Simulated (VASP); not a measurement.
# TbHgB4 (Cmmm) in VASP: single point with PBE

Aim: the single point of TbHgB4 with PBE.

All numbers are computed with VASP 6.6.1; they aren't measurements. Logs are shortened: lines on timing, memory, paths and dates and some standing lists are left out, and cuts for length are marked.

**1. The cell of the first run**

It takes space group Cmmm (No. 65, orthorhombic). Conventional cell: a = 5.013 Å, b = 8.947 Å, c = 3.167 Å, α = 90.00°, β = 90.00°, γ = 90.00°. Within 3.3 Å of Tb (site symmetry mmm) lie 14 B at 2.51 to 3.19 Å and 4 Hg at 2.97 Å and 2 Tb at 3.17 Å. Within 2.7 Å of B (site symmetry m2m) lie 6 B at 2.04 to 2.56 Å and 1 Tb at 2.51 Å and 2 Hg at 2.52 Å. Within 2.7 Å of B (site symmetry 2/m) lie 6 B at 2.04 to 2.51 Å and 2 Hg at 2.56 Å. Hg (site symmetry mmm) has 8 B at 2.52 to 2.56 Å and 4 Tb at 2.97 Å and 2 Hg at 3.17 Å within 3.3 Å.

The cell was generated, and may not be a known phase.

**2. Single point, PBE**

File INCAR:

```
SYSTEM = TbHgB4
ALGO     = Normal         ! electronic algorithm
EDIFF    = 1E-6           ! SCF threshold, eV
ENCUT    = 600            ! plane-wave cutoff, eV
GGA      = PE             ! functional
GGA_COMPAT= .False.      
ISIF     = 2              ! what is computed and relaxed
ISMEAR   = 0              ! smearing method
LASPH    = .True.         ! aspherical terms in the spheres
LCHARG   = .False.        ! write CHGCAR
LMAXMIX  = 6              ! l up to which the mixer works
LREAL    = .False.        ! projectors in reciprocal space
LWAVE    = .False.        ! write WAVECAR
NBANDS   = 30             ! bands
NELM     = 200            ! most SCF steps
PREC     = Accurate       ! precision mode
SIGMA    = 0.2            ! smearing width, eV
```

File KPOINTS:

```
k-points
0
Gamma
  4 4 4
  0 0 0
```

File POSCAR:

```
TbHgB4
1.0
    2.5066695232     -4.4735630266      0.0000000000
    2.5066695232      4.4735630266      0.0000000000
    0.0000000000      0.0000000000      3.1674080661
Tb B Hg
1 4 1
Direct
    0.0000000000      0.0000000000      0.0000000000
    0.7196625984      0.2803374016      0.0000000000
    0.2803374016      0.7196625984      0.0000000000
    0.5000000000      0.0000000000      0.5000000000
    0.0000000000      0.5000000000      0.5000000000
    0.5000000000      0.5000000000      0.5000000000
```

Potentials or basis: VASP PAW PBE potentials, release 64 (Tb, B, Hg).

On the command line:

```bash
$ cat potpaw_PBE.64/Tb/POTCAR potpaw_PBE.64/B/POTCAR potpaw_PBE.64/Hg/POTCAR > POTCAR
$ mpirun -np 1 vasp_std > vasp.out
```

OUTCAR:

```text
SYSTEM = TbHgB4
   EDIFF = 1E-6
   ENCUT = 600
   GGA = PE
   ISIF = 2
   ISMEAR = 0
   LASPH = .True.
   LREAL = .False.
   NELM = 200
   PREC = Accurate

 ion  position               nearest neighbor table
   1  0.000  0.000  0.000-   2 2.51   3 2.51   6 2.97   6 2.97   6 2.97   6 2.97
   2  0.720  0.280  0.000-   4 2.04   5 2.04   4 2.04   5 2.04   1 2.51   6 2.52   6 2.52
   3  0.280  0.720  0.000-   4 2.04   5 2.04   4 2.04   5 2.04   1 2.51   6 2.52   6 2.52
   4  0.500  0.000  0.500-   2 2.04   3 2.04   2 2.04   3 2.04   6 2.56   6 2.56
   5  0.000  0.500  0.500-   2 2.04   3 2.04   2 2.04   3 2.04   6 2.56   6 2.56
   6  0.500  0.500  0.500-   2 2.52   3 2.52   2 2.52   3 2.52   4 2.56   5 2.56   4 2.56   5 2.56
                             1 2.97   1 2.97   1 2.97   1 2.97

  LATTYP: Found a base centered orthorhombic cell.
 ALAT       =     5.0133390464
 B/A-ratio  =     1.7846640673
 C/A-ratio  =     0.6317961017

  Lattice vectors:

 A1 = (   2.5066695232,  -4.4735630266,   0.0000000000)
 A2 = (   2.5066695232,   4.4735630266,   0.0000000000)
 A3 = (   0.0000000000,   0.0000000000,   3.1674080661)

Analysis of symmetry for initial positions (statically):
=====================================================================
 Subroutine PRICEL returns:
 Original cell was already a primitive cell.

 Routine SETGRP: Setting up the symmetry group for a
 base centered orthorhombic supercell.

 Subroutine GETGRP returns: Found  8 space group operations
 (whereof  8 operations were pure point group operations)
 out of a pool of  8 trial point group operations.

The static configuration has the point symmetry D_2h.

Analysis of symmetry for dynamics (positions and initial velocities):
=====================================================================
 Subroutine PRICEL returns:
 Original cell was already a primitive cell.

 Routine SETGRP: Setting up the symmetry group for a
 base centered orthorhombic supercell.

 Subroutine GETGRP returns: Found  8 space group operations
 (whereof  8 operations were pure point group operations)
 out of a pool of  8 trial point group operations.

The dynamic configuration has the point symmetry D_2h.

 Subroutine INISYM returns: Found  8 space group operations
 (whereof  8 operations are pure point group operations),
 and found     1 'primitive' translations

----------------------------------------------------------------------------------------

                                     Primitive cell

  volume of cell :      71.0370

  direct lattice vectors                    reciprocal lattice vectors
     2.506669523 -4.473563027  0.000000000     0.199467858 -0.111767733  0.000000000
     2.506669523  4.473563027  0.000000000     0.199467858  0.111767733  0.000000000
     0.000000000  0.000000000  3.167408066     0.000000000  0.000000000  0.315715556

  length of vectors
     5.127977989  5.127977989  3.167408066     0.228647004  0.228647004  0.315715556

  position of ions in fractional coordinates (direct lattice)
     0.000000000  0.000000000  0.000000000
     0.719662598  0.280337402  0.000000000
     0.280337402  0.719662598  0.000000000
     0.500000000  0.000000000  0.500000000
     0.000000000  0.500000000  0.500000000
     0.500000000  0.500000000  0.500000000

  ion indices of the primitive-cell ions
   primitive index   ion index
                 1           1
                 2           2
                 3           3
                 4           4
                 5           5
                 6           6

----------------------------------------------------------------------------------------

 KPOINTS: k-points

Automatic generation of k-mesh.
 Grid dimensions read from file:
 generate k-points for:    4    4    4

 Generating k-lattice:

  Cartesian coordinates                     Fractional coordinates (reciprocal lattice)
     0.049866964 -0.027941933  0.000000000     0.250000000  0.000000000  0.000000000
     0.049866964  0.027941933  0.000000000     0.000000000  0.250000000  0.000000000
     0.000000000  0.000000000  0.078928889     0.000000000  0.000000000  0.250000000

  Length of vectors
     0.057161751  0.057161751  0.078928889

  Shift w.r.t. Gamma in fractional coordinates (k-lattice)
     0.000000000  0.000000000  0.000000000

 Subroutine IBZKPT returns following result:
 ===========================================

 Found     21 irreducible k-points:

 Following reciprocal coordinates:
            Coordinates               Weight
  0.000000  0.000000  0.000000      1.000000
  0.250000  0.000000  0.000000      4.000000
  0.500000  0.000000  0.000000      2.000000
  0.250000  0.250000  0.000000      2.000000
  0.500000  0.250000  0.000000      4.000000
 -0.250000  0.250000  0.000000      2.000000
[... 13 lines left out ...]
 -0.250000  0.250000  0.500000      2.000000
  0.500000  0.500000  0.500000      1.000000
   k-points           NKPTS =     21   k-points in BZ     NKDIM =     21   number of bands    NBANDS=     30
   number of dos      NEDOS =    301   number of ions     NIONS =      6
   total plane-waves  NPLWV =  49392
   dimension x,y,z NGX =    42 NGY =   42 NGZ =   28
   dimension x,y,z NGXF=    84 NGYF=   84 NGZF=   56
   ions per type =               1   4   1
   NGX,Y,Z   is equivalent  to a cutoff of  13.62, 13.62, 14.70 a.u.
   NGXF,Y,Z  is equivalent  to a cutoff of  27.23, 27.23, 29.39 a.u.
 SYSTEM =  TbHgB4
   PREC   = accura    normal or accurate (medium, high low for compatibility)
   ISTART =      0    job   : 0-new  1-cont  2-samecut
   ICHARG =      2    charge: 1-file 2-atom 10-const
   ISPIN  =      1    spin polarized calculation?
   LNONCOLLINEAR =      F non collinear calculations
   LSORBIT =      F    spin-orbit coupling
   LASPH  =      T    aspherical Exc in radial PAW
   ENCUT  =  600.0 eV  44.10 Ry    6.64 a.u.  10.24 10.24  6.33*2*pi/ulx,y,z
   NELM   =    200;   NELMIN=  2; NELMDL= -5     # of ELM steps
   EDIFF  = 0.1E-05   stopping-criterion for ELM
   LREAL  =      F    real-space projection
   EDIFFG = 0.1E-04   stopping-criterion for IOM
   NSW    =      0    number of steps for IOM
   IBRION =     -1    ionic relax: 0-MD 1-quasi-New 2-CG
   NFREE  =      0    steps in history (QN), initial steepest desc. (CG)
   ISIF   =      2    stress and relaxation
   ISYM   =      2    0-nonsym 1-usesym 2-fastsym
   POTIM  = 0.5000    time-step for ionic-motion
   TEBEG  =    0.0;   TEEND  =   0.0 temperature during run
   PSTRESS=    0.0 pullay stress
   NELECT =      43.0000    total number of electrons
   NUPDOWN=      -1.0000    fix difference up-down
   EMIN   =  10.00;   EMAX   =-10.00  energy-range for DOS
   EFERMI =   0.00;   METHOD = LEGACY
   ISMEAR =     0;   SIGMA  =   0.20  broadening in eV -4-tet -1-fermi 0-gaus
   EFERMI_NEDOS =   21; number of points for ismear=-14 and -15
   IALGO  =     38    algorithm
   IMIX   =      4    mixing-type and parameters
     AMIX     =   0.40;   BMIX     =  1.00
     AMIX_MAG =   1.60;   BMIX_MAG =  1.00
  volume/ion in A,a.u.               =      11.84        79.90
  Fermi-wavevector in a.u.,A,eV,Ry     =   1.384850  2.616987 26.093386  1.917810
  Thomas-Fermi vector in A             =   2.509316
   LORBIT       =      0    0 simple, 1 ext, 2 COOP (PROOUT), +10 PAW based schemes
   GGA     = PE    functional components
   LHFCALC =     F    Hartree Fock is set to
   AEXX    =    0.0000 exact exchange contribution
   IVDW    =     0    specifies the selected vdW correction
   LEPSILON=     F    determine dielectric tensor
   LRPA    =     F    only Hartree local field effects (RPA)
 non-spin polarized calculation
 Gauss-broadening in eV      SIGMA  =   0.20
  energy-cutoff  :      600.00
  volume of cell :       71.04
 maximum number of plane-waves:      2388
 NGX is ok and might be reduce to    42
   NGX = 21   NGY = 21   NGZ = 13

 number of electron      42.9999997 magnetization

 Free energy of the ion-electron system (eV)
  ---------------------------------------------------
  ext. energy  EPLUGINS =         0.00000000
  ---------------------------------------------------
  free energy    TOTEN  =       -26.77428933 eV

  energy without entropy =      -26.25230438  energy(sigma->0) =      -26.51329686

 E-fermi :   5.8753     XC(G=0): -12.0162

 val. band max:        5.8696729736   @ k =   0.2500   0.2500   0.0000
 cond. band min:       5.8760258590   @ k =   0.2500   0.2500   0.0000
 fundamental gap:      0.0063528854
 Fermi energy:         5.8752564441

 k-point     1 :       0.0000    0.0000    0.0000
  band No.  band energies     occupation
      1     -37.5610      2.00000
      2     -14.9745      2.00000
      3     -14.8885      2.00000
      4     -14.1990      2.00000
      5      -7.5354      2.00000
      6      -3.8577      2.00000
[... 22 lines left out ...]
     29      10.1055      0.00000
     30      10.1887      0.00000

 k-point     2 :       0.2500    0.0000    0.0000
  band No.  band energies     occupation
      1     -37.5600      2.00000
      2     -15.0341      2.00000
      3     -14.9087      2.00000
      4     -14.2045      2.00000
      5      -7.0673      2.00000
      6      -4.5067      2.00000
[... 22 lines left out ...]
     29      10.1810      0.00000
     30      10.7004      0.00000

 k-point     3 :       0.5000    0.0000    0.0000
  band No.  band energies     occupation
      1     -37.5591      2.00000
      2     -15.0932      2.00000
      3     -14.9271      2.00000
      4     -14.2100      2.00000
      5      -6.0859      2.00000
      6      -5.6741      2.00000
[... 22 lines left out ...]
     29       9.6581      0.00000
     30      10.3332      0.00000

 k-point     4 :       0.2500    0.2500    0.0000
  band No.  band energies     occupation
      1     -37.5591      2.00000
      2     -15.0891      2.00000
      3     -14.9313      2.00000
      4     -14.2100      2.00000
      5      -6.3156      2.00000
      6      -5.3498      2.00000
[... 22 lines left out ...]
     29       9.8927      0.00000
     30      10.1833      0.00000

 k-point     5 :       0.5000    0.2500    0.0000
  band No.  band energies     occupation
      1     -37.5598      2.00000
      2     -15.0425      2.00000
      3     -14.9523      2.00000
      4     -14.2028      2.00000
      5      -6.2374      2.00000
      6      -5.0529      2.00000
[... 22 lines left out ...]
     29       9.7442      0.00000
     30      10.3401      0.00000
[... 427 lines left out ...]
     29       8.6501      0.00000
     30      10.5791      0.00000

 k-point    19 :       0.5000    0.2500    0.5000
  band No.  band energies     occupation
      1     -37.4570      2.00000
      2     -15.4698      2.00000
      3     -14.8385      2.00000
      4     -14.7375      2.00000
      5      -4.4990      2.00000
      6      -4.2963      2.00000
[... 22 lines left out ...]
     29      10.0626      0.00000
     30      10.1329      0.00000

 k-point    20 :      -0.2500    0.2500    0.5000
  band No.  band energies     occupation
      1     -37.4568      2.00000
      2     -15.4926      2.00000
      3     -14.8496      2.00000
      4     -14.7266      2.00000
      5      -4.7197      2.00000
      6      -4.4753      2.00000
[... 22 lines left out ...]
     29       9.8749      0.00000
     30      10.0441      0.00000

 k-point    21 :       0.5000    0.5000    0.5000
  band No.  band energies     occupation
      1     -37.4566      2.00000
      2     -15.4869      2.00000
      3     -14.8564      2.00000
      4     -14.7559      2.00000
      5      -4.6001      2.00000
      6      -4.0610      2.00000
[... 22 lines left out ...]
     29       8.8002      0.00000
     30       9.0820      0.00000

------------------------ aborting loop because EDIFF is reached ----------------------------------------

  FORCE on cell =-STRESS in cart. coord.  units (eV):
  Direction    XX          YY          ZZ          XY          YZ          ZX
  --------------------------------------------------------------------------------------
  -------------------------------------------------------------------------------------
  Total        0.4316837     -0.5851434     -3.3160467     -0.0000000      0.0000000      0.0000000
  in kB        9.7362467    -13.1973967    -74.7905229     -0.0000000      0.0000000      0.0000000
  external PRESSURE =     -26.0838910 kB  Pullay stress =       0.0000000 kB

 VOLUME and BASIS-vectors are now :
 -----------------------------------------------------------------------------
  energy-cutoff  :      600.00
  volume of cell :       71.04
      direct lattice vectors                 reciprocal lattice vectors
     2.506669523 -4.473563027  0.000000000     0.199467858 -0.111767733  0.000000000
     2.506669523  4.473563027  0.000000000     0.199467858  0.111767733  0.000000000
     0.000000000  0.000000000  3.167408066     0.000000000  0.000000000  0.315715556

 POSITION                                       TOTAL-FORCE (eV/Angst)
 -----------------------------------------------------------------------------------
      0.00000      0.00000      0.00000         0.000000      0.000000      0.000000
      2.50667     -1.96535      0.00000         0.000000     -0.172106      0.000000
      2.50667      1.96535      0.00000         0.000000      0.172106      0.000000
      1.25333     -2.23678      1.58370         0.000000      0.000000      0.000000
      1.25333      2.23678      1.58370        -0.000000     -0.000000      0.000000
      2.50667      0.00000      1.58370         0.000000      0.000000      0.000000
 -----------------------------------------------------------------------------------
    total drift:                               -0.000000     -0.000000     -0.000000

  FREE ENERGIE OF THE ION-ELECTRON SYSTEM (eV)
  ---------------------------------------------------
  free  energy   TOTEN  =       -26.7742893259 eV

  energy  without entropy=      -26.2523043843  energy(sigma->0) =      -26.51329686
```

It took 3.7 min on 1 thread of Intel Xeon 8481C, shared host; peak memory 0.27 GiB.

Results:

```yaml
Free_energy: -26.7743 eV
Pressure: -2.6 GPa
Largest_force: 0.172 eV/Å
Band_gap_on_the_k_mesh: zero (an odd number of electrons rules out a gap without spin polarisation)
```

Forces in eV/Å, atoms in the order of the input:
```
Tb   0.000  0.000  0.000
B    0.000 -0.172  0.000
B    0.000  0.172  0.000
B    0.000  0.000  0.000
B    0.000  0.000  0.000
Hg   0.000  0.000  0.000
```

Levels at points of the mesh, in eV from the Fermi level:
```
           k point  band 20  band 21  band 22  band 23  band 24  band 25
(0.00, 0.00, 0.00)    -0.13    -0.10    -0.07    -0.03     0.18     2.27
(0.50, 0.00, 0.00)    -0.13    -0.11    -0.03     0.04     0.13     0.22
(0.50, 0.50, 0.00)    -0.05    -0.04     0.07     0.34     0.46     1.71
(0.00, 0.00, 0.50)    -0.11    -0.10    -0.07     0.04     0.06     0.07
(0.50, 0.00, 0.50)    -0.07    -0.07    -0.06     0.07     0.12     0.74
(0.50, 0.50, 0.50)    -0.10    -0.01     0.02     0.06     0.09     1.49
```

Caveat: the k points lie up to 0.50 Å⁻¹ apart, too coarse for converged energies and pressures of a metal; spin-orbit coupling is left out, which moves the levels of the heavy elements; an odd number of electrons without spin polarisation forces a metal; a magnetic or distorted state may lie lower; semilocal functionals describe open f shells poorly, which spoils levels, moments and volumes.
